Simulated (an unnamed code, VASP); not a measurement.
**One calculation of GaSb, two programs**

```xyz
2
Lattice="0.0000 3.2047 3.1201 3.1201 0.0000 3.1201 3.1201 3.2047 0.0000" Properties=species:S:1:pos:R:3 pbc="T T T"
Ga    0.0000    0.0000    0.0000
Sb    4.6802    4.8070    4.6802
```

Alike in both runs: task single point; functional PBE; k mesh 14 × 14 × 14; occupations gaussian, width 0.15 eV; no spin polarisation.

|  | VASP | unnamed code |
| --- | --- | --- |
| version | VASP 6.6.1 | unnamed code |
| potentials or method | VASP PAW PBE potentials, release 64 (Ga_d, Sb) | scalar-relativistic, plane waves, PAW |
| plane-wave cutoff (eV) | 520 | 420 |
| valence electrons in the cell | 18 | 28 |

```csv
,VASP,unnamed code,unnamed code less VASP
gap on the k mesh at the Fermi level (eV),none,none,-
pressure (GPa),-1.5,-1.6,-0.05
"traceless stress, the component that is largest in VASP (GPa)",-0.75,-0.75,-0.002
```

A gap of «none» marks a metal or a gap that the smearing closes. The functional is the same, so the differences come from potentials, cutoffs and numerics. VASP's potentials hold 18 valence electrons a cell and the unnamed code's 28, so a difference there can come from the potentials and not from the codes.

Spin-orbit coupling is off throughout.

Cost of the runs:

- unnamed code: 13 s of wall time on 1 thread of an Intel Xeon 6975P-C (Granite Rapids), started by `dft run input.yaml --threads 1 --pin off --max-ram 2048MiB --backend cpu --events-out ev --progress --plain --runs-dir out`.

Each run was timed once on a host shared with other jobs, which can slow it. A run may also have computed things that aren't shown. The unnamed code was a development build. These times show the scale of the cost.
